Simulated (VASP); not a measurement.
Write the native input for VASP 6.6.1 that does the following.

- Task: single point
- Functional: PBE
- Dispersion: D3(BJ)
- Potentials or basis: VASP PAW PBE potentials, release 64 (W_sv, N)
- Cutoff: 520 eV
- k mesh: 1 × 1 × 1
- Occupations: methfessel-paxton, width 0.1 eV
- Spin: no spin polarisation
- Dipole correction: no
- Further INCAR settings: ALGO = Normal; EDIFF = 1e-06; NBANDS = 158; NELMDL = -8

The structure of W20N lies in POSCAR:

```
W20N
1.0
    6.3200000000      0.0000000000      0.0000000000
    0.0000000000      6.3200000000      0.0000000000
    0.0000000000      0.0000000000     22.8200000000
W N
20 1
Direct
    0.0000000000      0.0000000000      0.1095530200
    0.5000000000      0.0000000000      0.1095530200
    0.0000000000      0.5000000000      0.1095530200
    0.5000000000      0.5000000000      0.1095530200
    0.2500000000      0.2500000000      0.1787905300
    0.7500000000      0.2500000000      0.1787905300
    0.2500000000      0.7500000000      0.1787905300
    0.7500000000      0.7500000000      0.1787905300
   -0.0029169500     -0.0028899100      0.2475836100
    0.5029841500     -0.0028717600      0.2475754300
   -0.0028558300      0.5029419900      0.2475705700
    0.5029233100      0.5029512200      0.2475787100
    0.2499835000      0.2501129100      0.3121981400
    0.7500319600      0.2501980500      0.3194492400
    0.2499857600      0.7502483300      0.3194561500
    0.7500307000      0.7499186100      0.3199996900
    0.0112088800      0.0115390600      0.3830704400
    0.4888902800      0.0117573200      0.3830426900
    0.0118321700      0.4888004000      0.3830811300
    0.4884574000      0.4887723300      0.3830373000
    0.2499398600      0.2498030800      0.4068504000
```

The input as run:

INCAR

```
  PREC = Accurate
  ENCUT = 520
  EDIFF = 1E-6
  ISMEAR = 1
  SIGMA = 0.1
  LREAL = F
  LASPH = T
  NELM = 120
  ALGO = Normal
  ISIF = 2
  LWAVE = F
  LCHARG = F
  GGA = PE
  IVDW = 12
  NBANDS = 158
  GGA_COMPAT = F
  NELMDL = -8
```

KPOINTS

```
Automatic mesh
0
Gamma
  1 1 1
```

Potentials or basis: VASP PAW PBE potentials, release 64 (W_sv, N).

Command:

```sh
$ cat potpaw_PBE.64/W_sv/POTCAR potpaw_PBE.64/N/POTCAR > POTCAR
$ mpirun -np 1 vasp_gam > vasp.out
```

Results of the run:

```yaml
Largest_force: 1.763 eV/Å
Band_gap_on_the_k_mesh: zero (an odd number of electrons rules out a gap without spin polarisation)
Dispersion_energy_per_atom: -0.460 eV
```

Caveat: the k points lie up to 0.99 Å⁻¹ apart, too coarse for converged energies and pressures of a metal; there is no dipole correction, which matters where the two faces differ; spin-orbit coupling is left out, which moves the levels of the heavy elements.

Wall time 7.7 min on 1 thread of Intel(R) Xeon(R) Processor (Emerald Rapids), on a shared host, peak memory 0.8 GiB.
